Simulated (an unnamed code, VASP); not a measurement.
# One calculation of Ag, two programs

```xyz
1
Lattice="0.0000 2.0737 2.0737 2.0737 0.0000 2.0737 2.0737 2.0737 0.0000" Properties=species:S:1:pos:R:3 pbc="T T T"
Ag    0.0000    0.0000    0.0000
```

Change from the starting cell: strain +0.015 along x and y, +0.015 along z, atoms carried along.

Alike in both runs: task single point; functional PBE; k mesh 20 × 20 × 20; occupations gaussian, width 0.15 eV; no spin polarisation.

```csv
,VASP,unnamed code
version,VASP 6.6.1,unnamed code
potentials or method,"VASP PAW PBE potentials, release 64 (Ag)","scalar-relativistic, plane waves, PAW"
plane-wave cutoff (eV),520,420
valence electrons in the cell,11,19
```

|  | VASP | unnamed code | unnamed code less VASP |
| --- | --- | --- | --- |
| gap on the k mesh at the Fermi level (eV) | none | none | - |
| pressure (GPa) | -0.1 | 0.0 | +0.12 |

A gap of «none» marks a metal or a gap that the smearing closes. The functional is the same, so the differences come from potentials, cutoffs and numerics. VASP's potentials hold 11 valence electrons a cell and the unnamed code's 19, so a difference there can come from the potentials and not from the codes.

Cost of the runs:

|  | VASP | unnamed code |
| --- | --- | --- |
| wall time | not given | 3.1 s |
| run on | 1 core | 1 thread |
| processor | Intel Xeon Platinum 8488C (Sapphire Rapids) | Intel Xeon Platinum 8259CL (Skylake/Cascade Lake) |
| launch command | `mpirun -np 1 vasp_std > vasp.out` | `dft run input.yaml --threads 1 --pin off --max-ram 2560MiB --backend cpu --events-out ev --progress --plain --runs-dir out` |

Each time is that of a single run on a host shared with other jobs, which can slow it. A run may also have computed things that aren't shown. The unnamed code was a development build. These times show the scale of the cost.
